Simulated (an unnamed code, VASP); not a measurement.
# Nb2Te6Mo: VASP beside the unnamed code

```xyz
9
Lattice="3.1339 1.8093 7.8153 -3.1339 1.8093 7.8153 0.0000 -3.6187 7.8153" Properties=species:S:1:pos:R:3 pbc="T T T"
Nb    0.0000    0.0000   19.5368
Nb    0.0000    0.0000    3.9090
Te    1.0302    1.7864   13.5732
Te   -2.0622   -0.0011   13.5732
Te    1.0320   -1.7854   13.5732
Te   -1.0302   -1.7864    9.8726
Te   -1.0320    1.7854    9.8726
Te    2.0622    0.0011    9.8726
Mo    0.0000    0.0000   11.7229
```

Alike in both runs: task single point; functional PBE; k mesh 6 × 6 × 6; occupations gaussian, width 0.1 eV; no spin polarisation.

|  | VASP | unnamed code |
| --- | --- | --- |
| version | VASP 6.6.1 | unnamed code |
| potentials or method | VASP PAW PBE potentials, release 64 (Nb_sv, Te, Mo_sv) | scalar-relativistic, plane waves, PAW |
| plane-wave cutoff (eV) | 520 | 420 |
| valence electrons in the cell | 76 | 136 |

|  | VASP | unnamed code | unnamed code less VASP |
| --- | --- | --- | --- |
| gap on the k mesh at the Fermi level (eV) | none | none | - |
| pressure (GPa) | 0.0 | 0.0 | +0.06 |
| traceless stress, the component that is largest in VASP (GPa) | 0.05 | 0.02 | -0.034 |

A gap of «none» marks a metal or a gap that the smearing closes. With one functional, cell and mesh, what is left measures potentials, basis and numerics. VASP's potentials hold 76 valence electrons a cell and the unnamed code's 136, so a difference there can come from the potentials and not from the codes.

Neither program's run includes spin-orbit coupling.

Run times:

- unnamed code: 9.9 min of wall time on 1 thread of an Intel Xeon at 2.5 GHz (Skylake/Cascade Lake), started by `dft run input.yaml --threads 1 --pin off --max-ram 2560MiB --backend cpu --events-out ev --progress --plain --runs-dir out`.

Each time is that of a single run on a shared host, so it is rough. A time includes anything else that the run computed. The unnamed code was a development build. These times show the scale of the cost.
